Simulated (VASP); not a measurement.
The system is Co3Sn2.

```
Co Sn
1.0
     4.22299    0.00000    0.00000
    -2.11150    3.65722    0.00000
     0.00000    0.00000    5.06685
Co Sn
3 2
Direct
  0.00000 0.00000 0.74636
  0.00000 0.00000 0.25364
  0.66667 0.33333 0.00000
  0.66667 0.33333 0.50000
  0.33333 0.66667 0.00000
```

```yaml
Program: VASP 6.6.1
Task: relaxation of cell and atoms
Functional: PBEsol
Potentials_or_basis: VASP PAW PBE potentials, release 64 (Co, Sn_d)
Cutoff: 600 eV
k_mesh: 3 × 3 × 2
Occupations: gaussian, width 0.1 eV
Spin: collinear spin, ferromagnetic start
Starting_moments: "[1.25, 1.25, 0.55, 0.0, 0.0] μB"
```

At the start: pressure -4.4 GPa; volume 15.65 Å³/atom.

Task: How do energy, volume and symmetry change on relaxing?

Result: Over 9 steps the energy falls by 7.1 meV/atom and the volume is 15.17 Å³/atom (-3.1 %); space group P-6m2 (No. 187, to 0.1 Å) before and after; moment 3.69 μB per cell.

The path:
```tsv
step	energy change (eV)	largest force (eV/Å)	pressure (GPa)	volume (Å³)
1	0.0000	0.0150	-4.42	78.25
2	0.0027	0.0115	5.26	73.47
3	-0.0351	0.0096	0.02	75.84
4	-0.0351	0.0096	0.22	75.80
5	-0.0352	0.0056	-0.28	76.00
6	-0.0353	0.0085	-0.06	75.91
7	-0.0353	0.0072	-0.23	75.93
8	-0.0353	0.0079	-0.11	75.92
9	-0.0353	0.0027	-0.01	75.85
```

Final structure:
```
Co Sn
1.0
     4.17187    0.00000    0.00000
    -2.08593    3.61294    0.00000
     0.00000    0.00000    5.03255
Co Sn
3 2
Direct
  0.00000 0.00000 0.74616
  0.00000 0.00000 0.25384
  0.66667 0.33333 0.00000
  0.66667 0.33333 0.50000
  0.33333 0.66667 0.00000
```

Caveat: the k points lie up to 0.62 Å⁻¹ apart in the final cell; the PAW data sets were made with another functional, which shifts forces and pressure a little.

The PBEsol cell relaxation behind this (5 atoms in its input) took 5.8 min (wall time) on one MPI rank of Intel Xeon Platinum 8259CL (Skylake/Cascade Lake). The command was `mpirun -np 1 vasp_std > vasp.out`. The host was shared, so the time is rough.
